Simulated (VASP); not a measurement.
Wanted: the native input for a VASP 6.6.1 run.

| Quantity | Value |
| --- | --- |
| Task | single point |
| Functional | PBEsol |
| Potentials or basis | VASP PAW PBE potentials, release 64 (Ga_d, N) |
| Cutoff | 520 eV |
| k mesh | 8 × 6 × 1 |
| Occupations | gaussian, width 0.03 eV |
| Spin | no spin polarisation |
| Dipole correction | yes |
| Further INCAR settings | ALGO = Normal; EDIFF = 1e-06; NBANDS = 96; NELMDL = -8 |

The structure of GaN lies in POSCAR:

```
GaN
1.0
    3.1807797571      0.0000000000      0.0000000000
    0.0000000000      4.4983018932      0.0000000000
    0.0000000000      0.0000000000     26.7230970369
Ga N
9 9
Direct
    0.0000000000      0.0438848390      0.2698265419
    0.5000000000      0.4966761020      0.3196404550
    0.0000000000     -0.0045277636      0.3814729493
    0.5000000000      0.4937481984      0.4403075092
    0.0000000000     -0.0052659579      0.5000006159
    0.5000000000      0.4937481245      0.5596937370
    0.0000000000     -0.0045278586      0.6185282873
    0.5000000000      0.4966760452      0.6803608054
    0.0000000000      0.0438848478      0.7301747113
    0.5000000000      0.2440343354      0.2607946208
    0.0000000000      0.7416729284      0.3210614482
    0.5000000000      0.2457914170      0.3807650649
    0.0000000000      0.7440417218      0.4405328337
    0.5000000000      0.2446228327      0.5000006214
    0.0000000000      0.7440416561      0.5594684132
    0.5000000000      0.2457913263      0.6192361773
    0.0000000000      0.7416728876      0.6789398045
    0.5000000000      0.2440343181      0.7392066258
```

One way to write it, as run:

INCAR

```
SYSTEM = GaN
PREC     = Accurate       ! precision mode
ENCUT    = 520            ! plane-wave cutoff, eV
EDIFF    = 1E-6           ! SCF threshold, eV
ISMEAR   = 0              ! smearing method
SIGMA    = 0.03           ! smearing width, eV
LREAL    = .FALSE.        ! projectors in reciprocal space
LASPH    = .TRUE.         ! aspherical terms in the spheres
NELM     = 120            ! most SCF steps
ALGO     = Normal         ! electronic algorithm
ISIF     = 2              ! what is computed and relaxed
LWAVE    = .FALSE.        ! write WAVECAR
LCHARG   = .TRUE.         ! write CHGCAR
LDIPOL   = .TRUE.       
IDIPOL   = 3            
DIPOL    = 0.5 0.5 0.500
GGA      = PS             ! functional
LELF     = .TRUE.         ! ELF
LVHAR    = .TRUE.       
LVACPOTAV= .TRUE.       
NBANDS   = 96             ! bands
GGA_COMPAT= .FALSE.      
NELMDL   = -8
```

KPOINTS

```
Automatic mesh
0
G
  8 6 1
  0 0 0
```

Potentials or basis: VASP PAW PBE potentials, release 64 (Ga_d, N).

Launch:

```sh
$ cat potpaw_PBE.64/Ga_d/POTCAR potpaw_PBE.64/N/POTCAR > POTCAR
$ mpirun -np 1 vasp_std > vasp.out
```

It gave:

```yaml
Largest_force: 0.031 eV/Å
Band_gap_on_the_k_mesh: 1.56 eV
```

Caveat: the PAW data sets were made with another functional, which shifts forces and pressure a little.

Wall time 54 min on 1 thread of Intel Xeon 8259CL, on a shared host, peak memory 0.74 GiB.
